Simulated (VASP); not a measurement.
Set up this calculation in VASP 6.6.1, as the native input.

| Quantity | Value |
| --- | --- |
| Task | single point |
| Functional | PBE |
| Potentials or basis | VASP PAW PBE potentials, release 64 (Cm, Te) |
| Cutoff | 520 eV |
| k mesh | 10 × 10 × 4 |
| Occupations | gaussian, width 0.05 eV |
| Spin | collinear spin |
| Starting moments | [7.59, 7.59, 0.0, 0.0] μB |
| Dipole correction | no |
| Further INCAR settings | ALGO = Normal; EDIFF = 1e-07; NBANDS = 36 |

The structure of CmTe lies in POSCAR:

```
CmTe
1.0
    4.4323940081      0.0000000001      0.0000000000
   -2.2161970041      3.8385658105      0.0000000000
    0.0000000000      0.0000000000      9.5128420457
Cm Te
2 2
Direct
    0.6666666667      0.3333333333     -0.0267207332
    0.3333333333      0.6666666667      0.4732792668
    0.6666666667      0.3333333333      0.6519207332
    0.3333333333      0.6666666667      0.1519207332
```

These files were run (other wordings do the same):

INCAR

```
PREC     = Accurate       # precision mode
ENCUT    = 520            # plane-wave cutoff, eV
EDIFF    = 1E-7           # SCF threshold, eV
ISMEAR   = 0              # smearing method
SIGMA    = 0.05           # smearing width, eV
LREAL    = False          # projectors in reciprocal space
LASPH    = True           # aspherical terms in the spheres
NELM     = 150            # most SCF steps
ALGO     = Normal         # electronic algorithm
ISIF     = 2              # what is computed and relaxed
LWAVE    = False          # write WAVECAR
LCHARG   = False          # write CHGCAR
ISPIN    = 2              # spin polarisation
MAGMOM   = 7.59 7.59 0 0  # initial moments
LORBIT   = 11             # projections on sites
LMAXMIX  = 6              # l up to which the mixer works
GGA      = PE             # functional
NBANDS   = 36             # bands
```

KPOINTS

```
Automatic mesh
0
Gamma
  10 10 4
```

Potentials or basis: VASP PAW PBE potentials, release 64 (Cm, Te).

Launch:

```console
$ cat potpaw_PBE.64/Cm/POTCAR potpaw_PBE.64/Te/POTCAR > POTCAR
$ mpirun -np 1 vasp_std > vasp.out
```

It gave:

| Quantity | Value |
| --- | --- |
| Pressure | -0.3 GPa |
| Largest force | 0.050 eV/Å |
| Net moment | 15.72 μB per cell |
| Site moments | Cm +7.05; Te -0.05 μB |
| Valence electrons inside the program's atomic spheres | Cm 16.10; Te 3.48 |

Caveat: the magnetic or orbital state may not be the lowest.

Run time: 24 min on 1 thread of Intel(R) Xeon(R) 6975P-C (Granite Rapids), on a shared host, peak memory 0.61 GiB.
